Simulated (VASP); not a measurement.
Here is a VASP 6.6.1 calculation.

Contents of POSCAR:

```
TaTeS
1.0
    3.4859045444      0.0000000000      0.0000000000
   -1.7429522722      3.0188818906      0.0000000000
    0.0000000000      0.0000000000     32.0000000000
Ta S Te
1 1 1
Direct
    0.0000000000      0.0000000000      0.5055031410
    0.3333333333      0.6666666667      0.5500116281
    0.3333333333      0.6666666667      0.4444852308
```

The input INCAR.step1:

```
PREC     = Accurate       # precision mode
ENCUT    = 400            # plane-wave cutoff, eV
EDIFF    = 1E-6           # SCF threshold, eV
ISMEAR   = 0              # smearing method
SIGMA    = 0.1            # smearing width, eV
LREAL    = F              # projectors in reciprocal space
LASPH    = T              # aspherical terms in the spheres
NELM     = 120            # most SCF steps
ALGO     = Normal         # electronic algorithm
ISIF     = 2              # what is computed and relaxed
LWAVE    = F              # write WAVECAR
LCHARG   = T              # write CHGCAR
LMAXMIX  = 4              # l up to which the mixer works
LDIPOL   = T            
IDIPOL   = 3            
DIPOL    = 0.5 0.5 0.500
GGA      = PE             # functional
IVDW     = 12             # dispersion correction
NBANDS   = 18             # bands
GGA_COMPAT= F            
NEDOS    = 2001           # points of the DOS
LORBIT   = 11             # projections on sites
NELMDL   = -8
```

Contents of KPOINTS.step1:

```
regular mesh
0
Gamma
  15 15 1
```

Contents of INCAR.step2:

```
PREC     = Accurate       # precision mode
ENCUT    = 400            # plane-wave cutoff, eV
EDIFF    = 1E-6           # SCF threshold, eV
ISMEAR   = -5             # smearing method
SIGMA    = 0.1            # smearing width, eV
LREAL    = F              # projectors in reciprocal space
LASPH    = T              # aspherical terms in the spheres
NELM     = 120            # most SCF steps
ALGO     = Normal         # electronic algorithm
ISIF     = 2              # what is computed and relaxed
LWAVE    = F              # write WAVECAR
LCHARG   = F              # write CHGCAR
LMAXMIX  = 4              # l up to which the mixer works
LDIPOL   = T            
IDIPOL   = 3            
DIPOL    = 0.5 0.5 0.500
GGA      = PE             # functional
IVDW     = 12             # dispersion correction
LORBIT   = 11             # projections on sites
NBANDS   = 18             # bands
NEDOS    = 1001           # points of the DOS
ICHARG   = 11             # starting density
GGA_COMPAT= F            
NELMDL   = -8
```

KPOINTS.step2

```
regular mesh
0
Gamma
  23 23 1
```

Potentials or basis: VASP PAW PBE potentials, release 64 (Ta_pv, S, Te).

Launch:

```console
$ cat potpaw_PBE.64/Ta_pv/POTCAR potpaw_PBE.64/S/POTCAR potpaw_PBE.64/Te/POTCAR > POTCAR
$ cp INCAR.step1 INCAR
$ cp KPOINTS.step1 KPOINTS
$ mpirun -np 1 vasp_std > vasp.out
$ cp INCAR.step2 INCAR
$ cp KPOINTS.step2 KPOINTS
$ mpirun -np 1 vasp_std > vasp.out
```

(1) What does it give for the dispersion energy per atom?

Results:

(1) -0.327 eV.

Caveat: an odd number of electrons without spin polarisation forces a metal; a magnetic or distorted state may lie lower.

The VASP run behind this (3 atoms in its input) took 6 min of wall time on one MPI rank of Intel Xeon 8259CL. The host was shared with other jobs, which can slow a run.
